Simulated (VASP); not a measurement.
# Ti6B11 (a cell with a defect) in VASP: relaxation of the atoms with PBE

Aim: the relaxation of the atoms of Ti6B11 (a cell with a defect) with PBE.

All numbers are computed with VASP 6.6.1; they aren't measurements. Logs are shortened: lines on timing, memory, paths and dates and some standing lists are left out, and cuts for length are marked.

## Step 1: The cell of the first run

The cell holds a defect, 17 atoms: a = 5.251 Å, b = 5.251 Å, c = 6.448 Å, α = 90.00°, β = 90.00°, γ = 120.00°.

## Step 2: Relaxation of the atoms, PBE

INCAR

```
SYSTEM = Ti6B11
PREC = Accurate
ENCUT = 450
EDIFF = 1E-7
ISMEAR = 1
SIGMA = 0.1
LREAL = .False.
LASPH = .True.
NELM = 120
ALGO = Normal
ISIF = 2
LWAVE = .False.
LCHARG = .False.
GGA = PE
IBRION = 2
NSW = 90
EDIFFG = -0.02
GGA_COMPAT = .False.
NELMIN = 4
```

KPOINTS

```
regular mesh
0
Gamma
  4 4 3
  0 0 0
```

POSCAR

```
Ti6B11
1.0
    4.5476285100      2.6255746000      0.0000000000
   -4.5476285600      2.6255745200      0.0000000000
    0.0000000000      0.0000000000      6.4483601600
Ti B
6 11
Direct
    0.0000000000      0.0000000000      0.0000000000
    0.3333333300      0.6666666700      0.0000000000
    0.6666666700      0.3333333300      0.0000000000
    0.0000000000      0.0000000000      0.5000000000
    0.3333333300      0.6666666700      0.5000000000
    0.6666666700      0.3333333300      0.5000000000
    0.0000000000      0.6666666700      0.2500000000
    0.3333333300      0.3333333300      0.2500000000
    0.6666666700      0.0000000000      0.2500000000
    0.0000000000      0.3333333300      0.2500000000
    0.3333333300      0.0000000000      0.2500000000
    0.0000000000      0.6666666700      0.7500000000
    0.3333333300      0.3333333300      0.7500000000
    0.6666666700      0.0000000000      0.7500000000
    0.0000000000      0.3333333300      0.7500000000
    0.3333333300      0.0000000000      0.7500000000
    0.6666666700      0.6666666700      0.7500000000
```

Potentials or basis: VASP PAW PBE potentials, release 64 (Ti_sv, B).

Run with:

```console
$ cat potpaw_PBE.64/Ti_sv/POTCAR potpaw_PBE.64/B/POTCAR > POTCAR
$ mpirun -np 1 vasp_std > vasp.out
```

OUTCAR:

```text
SYSTEM = Ti6B11
   PREC = Accurate
   ENCUT = 450
   EDIFF = 1E-7
   ISMEAR = 1
   LREAL = .False.
   LASPH = .True.
   NELM = 120
   ISIF = 2
   GGA = PE
   IBRION = 2
   NSW = 90
   EDIFFG = -0.02
   NELMIN = 4

 ion  position               nearest neighbor table
   1  0.000  0.000  0.000-   9 2.38  11 2.38  14 2.38  16 2.38  12 2.38  10 2.38  15 2.38   7 2.38
                            13 2.38   8 2.38  17 2.38
   2  0.333  0.667  0.000-   7 2.38  12 2.38  11 2.38  16 2.38  14 2.38   9 2.38  15 2.38  10 2.38
                            17 2.38   8 2.38  13 2.38
   3  0.667  0.333  0.000-  10 2.38  15 2.38  14 2.38   9 2.38  11 2.38  16 2.38  12 2.38   7 2.38
                            13 2.38   8 2.38  17 2.38
   4  0.000  0.000  0.500-   9 2.38  11 2.38  14 2.38  16 2.38  12 2.38  10 2.38  15 2.38   7 2.38
                            13 2.38   8 2.38  17 2.38
   5  0.333  0.667  0.500-   7 2.38  12 2.38  11 2.38  16 2.38  14 2.38   9 2.38  15 2.38  10 2.38
                            17 2.38   8 2.38  13 2.38
   6  0.667  0.333  0.500-  10 2.38  15 2.38  14 2.38   9 2.38  11 2.38  16 2.38  12 2.38   7 2.38
                            13 2.38   8 2.38  17 2.38
   7  0.000  0.667  0.250-  11 1.75  10 1.75   2 2.38   5 2.38   4 2.38   1 2.38   3 2.38   6 2.38

   8  0.333  0.333  0.250-  10 1.75  11 1.75   1 2.38   4 2.38   3 2.38   6 2.38   5 2.38   2 2.38

   9  0.667  0.000  0.250-  10 1.75  11 1.75   1 2.38   4 2.38   3 2.38   6 2.38   5 2.38   2 2.38

  10  0.000  0.333  0.250-   8 1.75   9 1.75   7 1.75   6 2.38   3 2.38   1 2.38   4 2.38   2 2.38
                             5 2.38
  11  0.333  0.000  0.250-   8 1.75   7 1.75   9 1.75   4 2.38   1 2.38   5 2.38   2 2.38   6 2.38
                             3 2.38
  12  0.000  0.667  0.750-  17 1.75  16 1.75  15 1.75   5 2.38   2 2.38   1 2.38   4 2.38   6 2.38
                             3 2.38
  13  0.333  0.333  0.750-  15 1.75  16 1.75  17 1.75   4 2.38   1 2.38   6 2.38   3 2.38   2 2.38
                             5 2.38
  14  0.667  0.000  0.750-  17 1.75  15 1.75  16 1.75   4 2.38   1 2.38   6 2.38   3 2.38   2 2.38
                             5 2.38
  15  0.000  0.333  0.750-  13 1.75  14 1.75  12 1.75   6 2.38   3 2.38   1 2.38   4 2.38   2 2.38
                             5 2.38
  16  0.333  0.000  0.750-  13 1.75  12 1.75  14 1.75   4 2.38   1 2.38   5 2.38   2 2.38   6 2.38
                             3 2.38
  17  0.667  0.667  0.750-  12 1.75  14 1.75  13 1.75   4 2.38   1 2.38   5 2.38   2 2.38   6 2.38
                             3 2.38

  LATTYP: Found a hexagonal cell.
 ALAT       =     5.2511491166
 C/A-ratio  =     1.2279902964

  Lattice vectors:

 A1 = (   4.5476285100,   2.6255746000,   0.0000000000)
 A2 = (  -4.5476285600,   2.6255745200,   0.0000000000)
 A3 = (   0.0000000000,   0.0000000000,   6.4483601600)

Analysis of symmetry for initial positions (statically):
=====================================================================
 Subroutine PRICEL returns:
 Original cell was already a primitive cell.

 Routine SETGRP: Setting up the symmetry group for a
 hexagonal supercell.

 Subroutine GETGRP returns: Found 12 space group operations
 (whereof  2 operations were pure point group operations)
 out of a pool of 24 trial point group operations.

The static configuration has the point symmetry C_1h.
 The point group associated with its full space group is D_3h.

Analysis of symmetry for dynamics (positions and initial velocities):
=====================================================================
 Subroutine PRICEL returns:
 Original cell was already a primitive cell.

 Routine SETGRP: Setting up the symmetry group for a
 hexagonal supercell.

 Subroutine GETGRP returns: Found 12 space group operations
 (whereof  2 operations were pure point group operations)
 out of a pool of 24 trial point group operations.

The dynamic configuration has the point symmetry C_1h.
 The point group associated with its full space group is D_3h.

 Subroutine INISYM returns: Found 12 space group operations
 (whereof  2 operations are pure point group operations),
 and found     1 'primitive' translations

----------------------------------------------------------------------------------------

                                     Primitive cell

  volume of cell :     153.9886

  direct lattice vectors                    reciprocal lattice vectors
     4.547628510  2.625574600  0.000000000     0.109947413  0.190434509  0.000000000
    -4.547628560  2.625574520  0.000000000    -0.109947416  0.190434507  0.000000000
     0.000000000  0.000000000  6.448360160     0.000000000  0.000000000  0.155078187

  length of vectors
     5.251149117  5.251149120  6.448360160     0.219894829  0.219894829  0.155078187

  position of ions in fractional coordinates (direct lattice)
     0.000000000  0.000000000  0.000000000
     0.333333330  0.666666670  0.000000000
     0.666666670  0.333333330  0.000000000
     0.000000000  0.000000000  0.500000000
     0.333333330  0.666666670  0.500000000
     0.666666670  0.333333330  0.500000000
[... 9 lines left out ...]
     0.333333330  0.000000000  0.750000000
     0.666666670  0.666666670  0.750000000

  ion indices of the primitive-cell ions
   primitive index   ion index
                 1           1
                 2           2
                 3           3
                 4           4
                 5           5
                 6           6
[... 9 lines left out ...]
                16          16
                17          17

----------------------------------------------------------------------------------------

 KPOINTS: regular mesh

Automatic generation of k-mesh.
 Grid dimensions read from file:
 generate k-points for:    4    4    3

 Generating k-lattice:

  Cartesian coordinates                     Fractional coordinates (reciprocal lattice)
     0.027486853  0.047608627  0.000000000     0.250000000  0.000000000  0.000000000
    -0.027486854  0.047608627  0.000000000     0.000000000  0.250000000  0.000000000
     0.000000000  0.000000000  0.051692729     0.000000000  0.000000000  0.333333333

  Length of vectors
     0.054973707  0.054973707  0.051692729

  Shift w.r.t. Gamma in fractional coordinates (k-lattice)
     0.000000000  0.000000000  0.000000000

 Subroutine IBZKPT returns following result:
 ===========================================

 Found      8 irreducible k-points:

 Following reciprocal coordinates:
            Coordinates               Weight
  0.000000  0.000000  0.000000      1.000000
  0.250000 -0.000000  0.000000      6.000000
  0.500000 -0.000000  0.000000      3.000000
  0.250000  0.250000  0.000000      6.000000
  0.000000  0.000000  0.333333      2.000000
  0.250000 -0.000000  0.333333     12.000000
  0.500000 -0.000000  0.333333      6.000000
  0.250000  0.250000  0.333333     12.000000
   k-points           NKPTS =      8   k-points in BZ     NKDIM =      8   number of bands    NBANDS=     63
   number of dos      NEDOS =    301   number of ions     NIONS =     17
   total plane-waves  NPLWV =  62208
   dimension x,y,z NGX =    36 NGY =   36 NGZ =   48
   dimension x,y,z NGXF=    72 NGYF=   72 NGZF=   96
   ions per type =               6  11
   NGX,Y,Z   is equivalent  to a cutoff of  11.40, 11.40, 12.37 a.u.
   NGXF,Y,Z  is equivalent  to a cutoff of  22.79, 22.79, 24.75 a.u.
 SYSTEM =  Ti6B11
   PREC   = accura    normal or accurate (medium, high low for compatibility)
   ISTART =      0    job   : 0-new  1-cont  2-samecut
   ICHARG =      2    charge: 1-file 2-atom 10-const
   ISPIN  =      1    spin polarized calculation?
   LNONCOLLINEAR =      F non collinear calculations
   LSORBIT =      F    spin-orbit coupling
   LASPH  =      T    aspherical Exc in radial PAW
   ENCUT  =  450.0 eV  33.07 Ry    5.75 a.u.   9.08  9.08 11.15*2*pi/ulx,y,z
   NELM   =    120;   NELMIN=  4; NELMDL= -5     # of ELM steps
   EDIFF  = 0.1E-06   stopping-criterion for ELM
   LREAL  =      F    real-space projection
   EDIFFG = -.2E-01   stopping-criterion for IOM
   NSW    =     90    number of steps for IOM
   IBRION =      2    ionic relax: 0-MD 1-quasi-New 2-CG
   NFREE  =      1    steps in history (QN), initial steepest desc. (CG)
   ISIF   =      2    stress and relaxation
   ISYM   =      2    0-nonsym 1-usesym 2-fastsym
   POTIM  = 0.5000    time-step for ionic-motion
   TEBEG  =    0.0;   TEEND  =   0.0 temperature during run
   PSTRESS=    0.0 pullay stress
   NELECT =     105.0000    total number of electrons
   NUPDOWN=      -1.0000    fix difference up-down
   EMIN   =  10.00;   EMAX   =-10.00  energy-range for DOS
   EFERMI =   0.00;   METHOD = LEGACY
   ISMEAR =     1;   SIGMA  =   0.10  broadening in eV -4-tet -1-fermi 0-gaus
   EFERMI_NEDOS =   21; number of points for ismear=-14 and -15
   IALGO  =     38    algorithm
   IMIX   =      4    mixing-type and parameters
     AMIX     =   0.40;   BMIX     =  1.00
     AMIX_MAG =   1.60;   BMIX_MAG =  1.00
  volume/ion in A,a.u.               =       9.06        61.13
  Fermi-wavevector in a.u.,A,eV,Ry     =   1.440926  2.722956 28.249344  2.076268
  Thomas-Fermi vector in A             =   2.559616
   LORBIT       =      0    0 simple, 1 ext, 2 COOP (PROOUT), +10 PAW based schemes
   GGA     = PE    functional components
   LHFCALC =     F    Hartree Fock is set to
   AEXX    =    0.0000 exact exchange contribution
   IVDW    =     0    specifies the selected vdW correction
   LEPSILON=     F    determine dielectric tensor
   LRPA    =     F    only Hartree local field effects (RPA)
 conjugate gradient relaxation of ions
 non-spin polarized calculation
 Methfessel and Paxton  Order N= 1 SIGMA  =   0.10
  energy-cutoff  :      450.00
  volume of cell :      153.99
 maximum number of plane-waves:      3377
   NGX = 19   NGY = 19   NGZ = 23

--------------------------------------- Ionic step        1  -------------------------------------------

 number of electron     105.0000007 magnetization

 Free energy of the ion-electron system (eV)
  ---------------------------------------------------
  ext. energy  EPLUGINS =         0.00000000
  ---------------------------------------------------
  free energy    TOTEN  =      -136.13413775 eV

  energy without entropy =     -136.13090419  energy(sigma->0) =     -136.13305990

------------------------ aborting loop because EDIFF is reached ----------------------------------------

  FORCE on cell =-STRESS in cart. coord.  units (eV):
  Direction    XX          YY          ZZ          XY          YZ          ZX
  --------------------------------------------------------------------------------------
  -------------------------------------------------------------------------------------
  Total        0.5421101      0.5421101     -3.8205936     -0.0000000     -0.0000000     -0.0000000
  in kB        5.6403938      5.6403938    -39.7514342     -0.0000000     -0.0000000     -0.0000000
  external PRESSURE =      -9.4902155 kB  Pullay stress =       0.0000000 kB

 VOLUME and BASIS-vectors are now :
 -----------------------------------------------------------------------------
  energy-cutoff  :      450.00
  volume of cell :      153.99
      direct lattice vectors                 reciprocal lattice vectors
     4.547628510  2.625574600  0.000000000     0.109947413  0.190434509  0.000000000
    -4.547628560  2.625574520  0.000000000    -0.109947416  0.190434507  0.000000000
     0.000000000  0.000000000  6.448360160     0.000000000  0.000000000  0.155078187
[... 222 lines left out ...]
      1.51588      0.87519      4.83627        -0.000000     -0.000000      0.000000
     -0.00000      3.50077      4.83627        -0.000000      0.000000      0.000000
 -----------------------------------------------------------------------------------
    total drift:                               -0.000000     -0.000131      0.000000

  FREE ENERGIE OF THE ION-ELECTRON SYSTEM (eV)
  ---------------------------------------------------
  free  energy   TOTEN  =      -136.1992207513 eV

  energy  without entropy=     -136.1945536682  energy(sigma->0) =     -136.19766506

--------------------------------------- Ionic step        6  -------------------------------------------

 number of electron     105.0000015 magnetization

 Free energy of the ion-electron system (eV)
  ---------------------------------------------------
  ext. energy  EPLUGINS =         0.00000000
  ---------------------------------------------------
  free energy    TOTEN  =      -136.19950025 eV

  energy without entropy =     -136.19472727  energy(sigma->0) =     -136.19790925

 E-fermi :   9.0694     XC(G=0): -12.5499

 val. band max:        9.0589955151   @ k =   0.2500   0.2500   0.3333
 cond. band min:       9.1368199170   @ k =   0.5000  -0.0000   0.0000
 fundamental gap:      0.0778244019
 Fermi energy:         9.0693612162

 k-point     1 :       0.0000    0.0000    0.0000
  band No.  band energies     occupation
      1     -47.4871      2.00000
      2     -47.4724      2.00000
      3     -47.4271      2.00000
      4     -47.4271      2.00000
      5     -47.4136      2.00000
      6     -47.4135      2.00000
[... 543 lines left out ...]
      1.51382      2.62676      0.02557         0.001663     -0.000960     -0.001671
     -0.00000      5.24877      3.19861        -0.000000      0.001920      0.001671
     -1.51382      2.62676      3.19861        -0.001663     -0.000960      0.001671
      1.51382      2.62676      3.19861         0.001663     -0.000960      0.001671
[... 9 lines left out ...]
      1.51588      0.87519      4.83627        -0.000000      0.000000      0.000000
     -0.00000      3.50077      4.83627        -0.000000      0.000000      0.000000
 -----------------------------------------------------------------------------------
    total drift:                               -0.000000     -0.000131      0.000000

  FREE ENERGIE OF THE ION-ELECTRON SYSTEM (eV)
  ---------------------------------------------------
  free  energy   TOTEN  =      -136.1995002457 eV

  energy  without entropy=     -136.1947272658  energy(sigma->0) =     -136.19790925

 reached required accuracy - stopping structural energy minimisation
```

Wall time 4.7 min (1 thread of Intel Xeon Platinum 8375C at 2.90GHz (Ice Lake), shared host); peak memory 0.26 GiB.

Results:

* Free energy: -136.1995 eV
* Energy gained by relaxing: 3.8 meV/atom
* Ionic steps: 6
* Pressure after relaxing: -0.4 GPa
* Largest force after relaxing: 0.003 eV/Å
* Band gap on the k mesh: zero (an odd number of electrons rules out a gap without spin polarisation)

Forces on the atoms (eV/Å):
```
Ti   0.000  0.002 -0.002
Ti  -0.002 -0.001 -0.002
Ti   0.002 -0.001 -0.002
Ti   0.000  0.002  0.002
Ti  -0.002 -0.001  0.002
Ti   0.002 -0.001  0.002
B    0.001  0.001  0.000
B    0.000 -0.001  0.000
B   -0.001  0.001  0.000
B    0.000  0.000  0.000
B    0.000  0.000  0.000
B   -0.003 -0.002  0.000
B    0.000  0.003  0.000
B    0.003 -0.002  0.000
B    0.000  0.000  0.000
B    0.000  0.000  0.000
B    0.000  0.000  0.000
```

The path:
| step | energy change (eV) | largest force (eV/Å) | pressure (GPa) |
| --- | --- | --- | --- |
| 1 | 0.0000 | 0.4912 | -0.95 |
| 2 | -0.0585 | 0.1752 | -0.63 |
| 3 | -0.0593 | 0.1362 | -0.57 |
| 4 | -0.0645 | 0.0587 | -0.50 |
| 5 | -0.0651 | 0.0416 | -0.46 |
| 6 | -0.0654 | 0.0034 | -0.43 |

Final structure:
```xyz
17
Lattice="4.5476 2.6256 0.0000 -4.5476 2.6256 0.0000 0.0000 0.0000 6.4484" Properties=species:S:1:pos:R:3 pbc="T T T"
Ti    0.0000    5.2488    0.0256
Ti   -1.5138    2.6268    0.0256
Ti    1.5138    2.6268    0.0256
Ti    0.0000    5.2488    3.1986
Ti   -1.5138    2.6268    3.1986
Ti    1.5138    2.6268    3.1986
B    -2.9984    1.7696    1.6121
B     0.0000    1.7119    1.6121
B     2.9984    1.7696    1.6121
B    -1.5159    0.8752    1.6121
B     1.5159    0.8752    1.6121
B    -3.0234    1.7552    4.8363
B     0.0000    1.7407    4.8363
B     3.0234    1.7552    4.8363
B    -1.5159    0.8752    4.8363
B     1.5159    0.8752    4.8363
B     0.0000    3.5008    4.8363
```

Caveat: an odd number of electrons without spin polarisation forces a metal; a magnetic or distorted state may lie lower.

The gap in the log of VASP goes by the Fermi energy; the results here count the filled bands.